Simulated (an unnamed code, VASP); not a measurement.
# SrBrCl in VASP and in the unnamed code

```
Sr Cl Br
1.0
     4.49380    0.00000    0.00000
    -2.24690    3.89175    0.00000
     0.00000    0.00000   30.88788
Sr Cl Br
1 1 1
Direct
  0.00000 0.00000 0.29414
  0.33333 0.66667 0.33792
  0.66667 0.33333 0.24207
```

Alike in both runs: task single point; functional PBE0; k mesh 6 × 6 × 1; no spin polarisation.

|  | VASP | unnamed code |
| --- | --- | --- |
| version | VASP 6.6.1 | unnamed code |
| potentials or method | VASP PAW PBE potentials, release 64 (Sr_sv, Cl, Br) | plane waves, PAW |
| plane-wave cutoff (eV) | 400 | 420 |
| occupations | gaussian, width 0.01 eV | fixed |
| valence electrons in the cell | 24 | 24 |

|  | VASP | unnamed code | unnamed code less VASP |
| --- | --- | --- | --- |
| gap on the k mesh at the Fermi level (eV) | 7.27 | 7.27 | -0.002 |
| rms of the force components (eV/Å) | 0.001 | 0.008 | +0.0066 |

Atom by atom the forces differ by 0.007 eV/Å (rms over components). The unnamed code's warnings: stress exchange threshold loose, stress scf threshold loose.

Cost of the runs:

- unnamed code: 84 s of wall time on 4 threads of an Intel Xeon 6975P-C (Granite Rapids), started by `dft run input.yaml --threads 4 --pin off --max-ram 5529MiB --backend cpu --events-out ev --progress --plain --runs-dir out`.

Each run was timed once on a host shared with other jobs, which can slow it. A time includes anything else that the run computed. The unnamed code was a development build. These times show the scale of the cost.
